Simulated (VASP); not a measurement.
# TaN (Fm-3m) in VASP: further runs

The runs below take TaN through relaxation of cell and atoms, single point, with PBEsol.

Program: VASP 6.6.1. These are calculated values, not measurements. Logs are shortened: lines on timing, memory, paths and dates and some standing lists are left out, and cuts for length are marked.

## Step 1: The cell of the first run

Symmetry: Fm-3m, No. 225, cubic system. Conventional cell: a = 4.441 Å, b = 4.441 Å, c = 4.441 Å, α = 90.00°, β = 90.00°, γ = 90.00°. Ta (site symmetry m-3m) has 6 N at 2.22 Å within 2.9 Å. N (site symmetry m-3m) has 6 Ta at 2.22 Å within 2.9 Å.

## Step 2: Relaxation of cell and atoms, PBEsol

INCAR

```
  PREC = Accurate
  ENCUT = 600
  EDIFF = 1E-7
  ISMEAR = 0
  SIGMA = 0.1
  LREAL = F
  LASPH = T
  NELM = 120
  ALGO = Normal
  ISIF = 3
  LWAVE = F
  LCHARG = F
  GGA = PS
  IBRION = 2
  NSW = 80
  EDIFFG = -0.05
  GGA_COMPAT = F
  NELMIN = 4
```

KPOINTS

```
regular mesh
0
Gamma
  8 8 8
```

POSCAR

```
TaN
1.0
    0.0000000000      2.2203990515      2.2203990515
    2.2203990515      0.0000000000      2.2203990515
    2.2203990515      2.2203990515      0.0000000000
Ta N
1 1
Direct
    0.0000000000      0.0000000000      0.0000000000
    0.5000000000      0.5000000000      0.5000000000
```

Potentials or basis: VASP PAW PBE potentials, release 64 (Ta_pv, N).

Launch:

```bash
cat potpaw_PBE.64/Ta_pv/POTCAR potpaw_PBE.64/N/POTCAR > POTCAR
mpirun -np 1 vasp_std > vasp.out
```

OUTCAR:

```text
PREC = Accurate
   ENCUT = 600
   EDIFF = 1E-7
   ISMEAR = 0
   LREAL = F
   LASPH = T
   NELM = 120
   ISIF = 3
   GGA = PS
   IBRION = 2
   NSW = 80
   EDIFFG = -0.05
   NELMIN = 4

 ion  position               nearest neighbor table
   1  0.000  0.000  0.000-   2 2.22   2 2.22   2 2.22   2 2.22   2 2.22   2 2.22
   2  0.500  0.500  0.500-   1 2.22   1 2.22   1 2.22   1 2.22   1 2.22   1 2.22

  LATTYP: Found a face centered cubic cell.
 ALAT       =     4.4407981030

  Lattice vectors:

 A1 = (   0.0000000000,   2.2203990515,   2.2203990515)
 A2 = (   2.2203990515,   0.0000000000,   2.2203990515)
 A3 = (   2.2203990515,   2.2203990515,   0.0000000000)

Analysis of symmetry for initial positions (statically):
=====================================================================
 Subroutine PRICEL returns:
 Original cell was already a primitive cell.

 Routine SETGRP: Setting up the symmetry group for a
 face centered cubic supercell.

 Subroutine GETGRP returns: Found 48 space group operations
 (whereof 48 operations were pure point group operations)
 out of a pool of 48 trial point group operations.

The static configuration has the point symmetry O_h .

Analysis of symmetry for dynamics (positions and initial velocities):
=====================================================================
 Subroutine PRICEL returns:
 Original cell was already a primitive cell.

 Routine SETGRP: Setting up the symmetry group for a
 face centered cubic supercell.

 Subroutine GETGRP returns: Found 48 space group operations
 (whereof 48 operations were pure point group operations)
 out of a pool of 48 trial point group operations.

The dynamic configuration has the point symmetry O_h .

 Subroutine INISYM returns: Found 48 space group operations
 (whereof 48 operations are pure point group operations),
 and found     1 'primitive' translations

----------------------------------------------------------------------------------------

                                     Primitive cell

  volume of cell :      21.8939

  direct lattice vectors                    reciprocal lattice vectors
     0.000000000  2.220399051  2.220399051    -0.225184748  0.225184748  0.225184748
     2.220399051  0.000000000  2.220399051     0.225184748 -0.225184748  0.225184748
     2.220399051  2.220399051  0.000000000     0.225184748  0.225184748 -0.225184748

  length of vectors
[... 93 lines left out ...]
   NELECT =      16.0000    total number of electrons
   NUPDOWN=      -1.0000    fix difference up-down
   EMIN   =  10.00;   EMAX   =-10.00  energy-range for DOS
   EFERMI =   0.00;   METHOD = LEGACY
   ISMEAR =     0;   SIGMA  =   0.10  broadening in eV -4-tet -1-fermi 0-gaus
   EFERMI_NEDOS =   21; number of points for ismear=-14 and -15
   IALGO  =     38    algorithm
   IMIX   =      4    mixing-type and parameters
     AMIX     =   0.40;   BMIX     =  1.00
     AMIX_MAG =   1.60;   BMIX_MAG =  1.00
  volume/ion in A,a.u.               =      10.95        73.87
  Fermi-wavevector in a.u.,A,eV,Ry     =   1.474599  2.786587 29.585063  2.174441
  Thomas-Fermi vector in A             =   2.589350
   LORBIT       =      0    0 simple, 1 ext, 2 COOP (PROOUT), +10 PAW based schemes
   GGA     = PS    functional components
   LHFCALC =     F    Hartree Fock is set to
   AEXX    =    0.0000 exact exchange contribution
   IVDW    =     0    specifies the selected vdW correction
   LEPSILON=     F    determine dielectric tensor
   LRPA    =     F    only Hartree local field effects (RPA)
 conjugate gradient relaxation of ions
 non-spin polarized calculation
 Gauss-broadening in eV      SIGMA  =   0.10
  energy-cutoff  :      600.00
  volume of cell :       21.89
 maximum number of plane-waves:       745
 NGX is ok and might be reduce to    28
   NGX = 13   NGY = 13   NGZ = 13

--------------------------------------- Ionic step        1  -------------------------------------------

 number of electron      15.9999999 magnetization

 Free energy of the ion-electron system (eV)
  ---------------------------------------------------
  ext. energy  EPLUGINS =         0.00000000
  ---------------------------------------------------
  free energy    TOTEN  =       -23.15282379 eV

  energy without entropy =      -23.14924291  energy(sigma->0) =      -23.15103335

------------------------ aborting loop because EDIFF is reached ----------------------------------------

  FORCE on cell =-STRESS in cart. coord.  units (eV):
  Direction    XX          YY          ZZ          XY          YZ          ZX
  --------------------------------------------------------------------------------------
  -------------------------------------------------------------------------------------
  Total       -1.8443685     -1.8443685     -1.8443685     -0.0000000      0.0000000      0.0000000
  in kB     -134.9693587   -134.9693587   -134.9693587     -0.0000000      0.0000000      0.0000000
  external PRESSURE =    -134.9693587 kB  Pullay stress =       0.0000000 kB
[... 23 lines left out ...]
--------------------------------------- Ionic step        2  -------------------------------------------

 number of electron      16.0000000 magnetization

 E-fermi :  10.6791     XC(G=0): -14.1879

 val. band max:       10.6007395507   @ k =  -0.2500   0.3750   0.1250
 cond. band min:      10.6838793084   @ k =   0.0000   0.0000   0.0000
 fundamental gap:      0.0831397577
 Fermi energy:        10.6790612143

 k-point     1 :       0.0000    0.0000    0.0000
  band No.  band energies     occupation
      1     -24.8536      2.00000
      2     -24.8536      2.00000
      3     -24.8536      2.00000
      4      -9.0686      2.00000
      5       6.5375      2.00000
      6       6.5375      2.00000
      7       6.5375      2.00000
      8       8.1804      2.00000
      9       8.1804      2.00000
     10       8.1804      2.00000
     11      10.6839      0.94568
     12      10.6839      0.94567
[... 380 lines left out ...]
--------------------------------------- Ionic step        3  -------------------------------------------

 number of electron      16.0000000 magnetization

 Free energy of the ion-electron system (eV)
  ---------------------------------------------------
  ext. energy  EPLUGINS =         0.00000000
  ---------------------------------------------------
  free energy    TOTEN  =       -23.19160748 eV

  energy without entropy =      -23.18833875  energy(sigma->0) =      -23.18997311

 E-fermi :   9.5514     XC(G=0): -13.6471

 val. band max:        9.5317525790   @ k =   0.0000   0.0000   0.0000
 cond. band min:       9.7098849020   @ k =   0.5000   0.1250   0.0000
 fundamental gap:      0.1781323230
 Fermi energy:         9.5514205709

 k-point     1 :       0.0000    0.0000    0.0000
  band No.  band energies     occupation
      1     -26.1770      2.00000
      2     -26.1770      2.00000
      3     -26.1770      2.00000
      4      -9.3956      2.00000
      5       5.6774      2.00000
      6       5.6774      2.00000
      7       5.6774      2.00000
      8       7.3424      2.00000
      9       7.3424      2.00000
     10       7.3424      2.00000
     11       9.5318      1.21910
     12       9.5318      1.21910
[... 374 lines left out ...]
  FREE ENERGIE OF THE ION-ELECTRON SYSTEM (eV)
  ---------------------------------------------------
  free  energy   TOTEN  =       -23.1916074802 eV

  energy  without entropy=      -23.1883387492  energy(sigma->0) =      -23.18997311

 reached required accuracy - stopping structural energy minimisation
```

OSZICAR:

```text
N       E                     dE             d eps       ncg     rms          rms(c)
DAV:   1     0.104053985368E+03    0.10405E+03   -0.97216E+03   696   0.154E+03
DAV:   2    -0.211952768446E+02   -0.12525E+03   -0.11832E+03   808   0.368E+02
DAV:   3    -0.258683558816E+02   -0.46731E+01   -0.45164E+01   920   0.689E+01
[... 27 lines left out ...]
DAV:   4    -0.231914767414E+02   -0.11165E-02   -0.48846E-03   836   0.772E-01    0.183E-01
DAV:   5    -0.231916473323E+02   -0.17059E-03   -0.13257E-03   856   0.328E-01    0.923E-02
DAV:   6    -0.231916107333E+02    0.36599E-04   -0.11525E-04   820   0.101E-01    0.427E-02
DAV:   7    -0.231916075461E+02    0.31872E-05   -0.39813E-05   864   0.532E-02    0.993E-03
DAV:   8    -0.231916074802E+02    0.65913E-07   -0.90216E-07   756   0.912E-03
   3 F= -.23191607E+02 E0= -.23189973E+02  d E =-.387837E-01
```

CONTCAR:

```text
TaN
   1.00000000000000
    -0.0000000000000000    2.1910139416473760    2.1910139416473760
     2.1910139416473760    0.0000000000000000    2.1910139416473760
     2.1910139416473760    2.1910139416473760    0.0000000000000000
  Ta              N
     1     1
Direct
     0.0000000000000000    0.0000000000000000    0.0000000000000000
     0.5000000000000000    0.5000000000000000    0.5000000000000000

  0.00000000E+00  0.00000000E+00  0.00000000E+00
  0.00000000E+00  0.00000000E+00  0.00000000E+00
```

Wall time 51 s (1 thread of Intel Xeon 8259CL, shared host); peak memory 0.18 GiB.

What came out:

```yaml
Free_energy: -23.1916 eV
Relaxed_volume: 10.52 Å³/atom
Relaxed_cell: a = 3.099 Å, b = 3.099 Å, c = 3.099 Å, α = 60.00°, β = 60.00°, γ = 60.00°
Space_group_after_relaxing_to_0.05_Å: Fm-3m (No. 225)
Energy_gained_by_relaxing: 19.4 meV/atom
Ionic_steps: 3
Pressure_after_relaxing: -0.5 GPa
```

The path:
```tsv
step	energy change (eV)	largest force (eV/Å)	pressure (GPa)	volume (Å³)
1	0.0000	0.0000	-13.50	21.89
2	0.1908	0.0000	42.08	19.10
3	-0.0388	0.0000	-0.48	21.04
```

Final structure:
```
Ta N
1.0
     0.00000    2.19101    2.19101
     2.19101    0.00000    2.19101
     2.19101    2.19101    0.00000
Ta N
1 1
Direct
  0.00000 0.00000 0.00000
  0.50000 0.50000 0.50000
```

Caveat: the bands computed are all filled at some k points, so no gap is given; the PAW data sets were made with another functional, which shifts forces and pressure a little; spin-orbit coupling is left out, which moves the levels of the heavy elements.

## Step 3: Single point, PBEsol, collinear spin, ferromagnetic start

INCAR

```
ALGO     = Normal         # electronic algorithm
EDIFF    = 1E-6           # SCF threshold, eV
ENCUT    = 600            # plane-wave cutoff, eV
GGA      = PS             # functional
GGA_COMPAT= False        
ISIF     = 2              # what is computed and relaxed
ISMEAR   = 0              # smearing method
ISPIN    = 2              # spin polarisation
LASPH    = True           # aspherical terms in the spheres
LCHARG   = False          # write CHGCAR
LMAXMIX  = 4              # l up to which the mixer works
LORBIT   = 11             # projections on sites
LREAL    = False          # projectors in reciprocal space
LWAVE    = False          # write WAVECAR
MAGMOM   = 1 0            # initial moments
NBANDS   = 19             # bands
NELM     = 200            # most SCF steps
PREC     = Accurate       # precision mode
SIGMA    = 0.1            # smearing width, eV
```

KPOINTS

```
k-points
0
Gamma
  8 8 8
```

POSCAR is that of step 2.

Potentials or basis: VASP PAW PBE potentials, release 64 (Ta_pv, N).

Launch:

```bash
cat potpaw_PBE.64/Ta_pv/POTCAR potpaw_PBE.64/N/POTCAR > POTCAR
mpirun -np 1 vasp_std > vasp.out
```

It took 59 s on 1 thread of Intel Xeon 8259CL, shared host; peak memory 0.19 GiB.

Results (log left out):

```yaml
Free_energy: -23.1528 eV
Pressure: -13.5 GPa
Band_gap_on_the_k_mesh: zero (filled and empty bands overlap)
Net_moment: 0.00 μB per cell
Valence_electrons_inside_the_program's_atomic_spheres: Ta 8.89; N 3.71
```

Levels at points of the mesh, in eV from the Fermi level:
Spin up:
| k point | band 4 | band 5 | band 6 | band 7 | band 8 | band 9 | band 10 | band 11 | band 12 | band 13 |
| --- | --- | --- | --- | --- | --- | --- | --- | --- | --- | --- |
| (0.00, 0.00, 0.00) | -18.62 | -3.76 | -3.76 | -3.76 | -2.10 | -2.10 | -2.10 | -0.03 | -0.03 | 1.24 |
| (0.50, 0.00, 0.00) | -15.71 | -10.21 | -7.42 | -7.42 | 1.77 | 1.77 | 1.87 | 3.66 | 7.20 | 7.20 |
| (0.50, 0.50, 0.00) | -17.35 | -6.62 | -5.35 | -4.59 | -4.59 | 1.95 | 3.35 | 3.35 | 4.21 | 6.35 |
Spin down:
```csv
k point,band 6,band 7,band 8,band 9,band 10,band 11
"(0.00, 0.00, 0.00)",-3.76,-3.76,-2.10,-2.10,-2.10,-0.03
"(0.50, 0.00, 0.00)",-7.42,-7.42,1.77,1.77,1.87,3.66
"(0.50, 0.50, 0.00)",-5.35,-4.59,-4.59,1.95,3.35,3.35
```

Caveat: the PAW data sets were made with another functional, which shifts forces and pressure a little; spin-orbit coupling is left out, which moves the levels of the heavy elements.
